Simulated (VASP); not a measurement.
## CdSe: single point with r2SCAN

The system is CdSe.

```
CELL_PARAMETERS angstrom
0.01533 3.07445 3.07445
3.07445 0.01533 3.07445
3.07445 3.07445 0.01533
ATOMIC_POSITIONS crystal
Cd 0.99946 0.99946 0.99946
Se 0.75054 0.75054 0.75054
```

This cell differs from its parent crystal: equal xy, yz and zx engineering shears of +0.5 %.

* Program: VASP 6.6.1
* Task: single point
* Functional: r2SCAN
* Potentials or basis: VASP PAW PBE potentials, release 64 (Cd, Se)
* Cutoff: 550 eV
* k mesh: 6 × 6 × 6
* Occupations: gaussian, width 0.01 eV
* Spin: no spin polarisation
* Dipole correction: no
* Further INCAR settings: ALGO = Normal; EDIFF = 1e-06; NBANDS = 16

```
Pressure               : 0.2 GPa
Band gap on the k mesh : 1.02 eV
```

Stress tensor (GPa, compression positive):
```
 0.23 -0.11 -0.11
-0.11  0.23 -0.11
-0.11 -0.11  0.23
```

Levels at points of the mesh, in eV from the valence-band top:
```csv
k point,band 7,band 8,band 9,band 10,band 11,band 12
"(0.00, 0.00, 0.00)",-0.03,0.00,0.00,1.02,6.41,6.49
"(0.50, 0.00, 0.00)",-4.28,-0.76,-0.72,2.80,6.89,6.90
"(0.50, 0.50, 0.00)",-3.98,-1.83,-1.79,3.48,4.12,9.55
"(0.50, 0.50, 0.50)",-4.31,-0.71,-0.71,2.86,6.95,6.95
```

Run time: 2.8 min on 1 thread of Intel Xeon 8481C, with other jobs on the host, peak memory 0.23 GiB.

Caveat: the cell differs from its parent crystal (equal xy, yz and zx engineering shears of +0.5 %); the PAW data sets were made with another functional, which shifts forces and pressure a little.
